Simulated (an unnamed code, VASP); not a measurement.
## Ca3F in VASP and in the unnamed code

INCAR

```
SYSTEM = Ca3F
PREC     = Accurate       ! precision mode
ENCUT    = 600            ! plane-wave cutoff, eV
EDIFF    = 1E-6           ! SCF threshold, eV
ISMEAR   = 0              ! smearing method
SIGMA    = 0.1            ! smearing width, eV
LREAL    = .False.        ! projectors in reciprocal space
LASPH    = .True.         ! aspherical terms in the spheres
NELM     = 60             ! most SCF steps
ALGO     = Normal         ! electronic algorithm
ISIF     = 3              ! what is computed and relaxed
LWAVE    = .False.        ! write WAVECAR
LCHARG   = .False.        ! write CHGCAR
GGA      = PE             ! functional
IBRION   = 2              ! ionic algorithm
NSW      = 90             ! ionic steps
EDIFFG   = -0.04          ! ionic threshold
```

File KPOINTS:

```
Automatic mesh
0
Gamma
  4 4 4
  0 0 0
```

Contents of POSCAR:

```
Ca3F
1.0
    4.5322132360      0.0000000000      0.0000000000
    0.0000000000      4.5322132360      0.0000000000
    0.0000000000      0.0000000000      4.5322132360
Ca F
3 1
Direct
    0.0000000000      0.5000000000      0.5000000000
    0.5000000000      0.0000000000      0.5000000000
    0.5000000000      0.5000000000      0.0000000000
    0.0000000000      0.0000000000      0.0000000000
```

Input for the unnamed code:

```yaml
crystal:
  lattice:
    - [4.532213236, 0.0, 0.0]
    - [0.0, 4.532213236, 0.0]
    - [0.0, 0.0, 4.532213236]
  atoms:
    - { symbol: Ca, position: [0.0, 0.5, 0.5] }
    - { symbol: Ca, position: [0.5, 0.0, 0.5] }
    - { symbol: Ca, position: [0.5, 0.5, 0.0] }
    - { symbol: F, position: [0.0, 0.0, 0.0] }
basis:
  ecutwfc: 420
kpoints:
  mp_grid: { grid: [4, 4, 4] }
hamiltonian:
  xc: pbe
scf:
  occupations: { method: gaussian, width: 0.1 }
  lower_state_search: "off"
output:
  forces: true
  stress: true
  eigenvalues: true
relax:
  adjacent_minimum: "off"
  f_tol: 0.04
  max_steps: 70
  cell: { stress_tol: 0.4 }
```

Alike in both runs: task relaxation of cell and atoms; functional PBE; k mesh 4 × 4 × 4; occupations gaussian, width 0.1 eV; no spin polarisation.

|  | VASP | unnamed code |
| --- | --- | --- |
| version | VASP 6.6.1 | unnamed code |
| potentials or method | VASP PAW PBE potentials, release 64 (Ca_sv, F), cutoff 600 eV | scalar-relativistic, plane waves, PAW |
| valence electrons in the cell | 37 | 37 |

The unnamed code gave:

```
gap on the k mesh at the Fermi level, each at its own relaxed structure (eV) : none
relaxed volume (Å³/atom)                                                     : 35.40
relaxed cell length with the largest relative difference (Å)                 : 5.212
```

Task: What did VASP give for the same quantities?

Result: gap on the k mesh at the Fermi level, each at its own relaxed structure (eV): none; relaxed volume (Å³/atom): 34.15; relaxed cell length with the largest relative difference (Å): 5.150.

A gap of «none» marks a metal or a gap that the smearing closes.

Noted on VASP's run: the volume moved by over 15 %.

Time and hardware:

- unnamed code: 15 s of wall time on 1 thread of an Arm Neoverse V2, started by `dft run input.yaml --threads 1 --pin off --max-ram 2560MiB --backend cpu --events-out ev --progress --plain --runs-dir out`.

Each time is that of a single run on a host shared with other jobs, which can slow it. The unnamed code's time covers its whole relaxation, of 8 steps. The unnamed code was a development build.
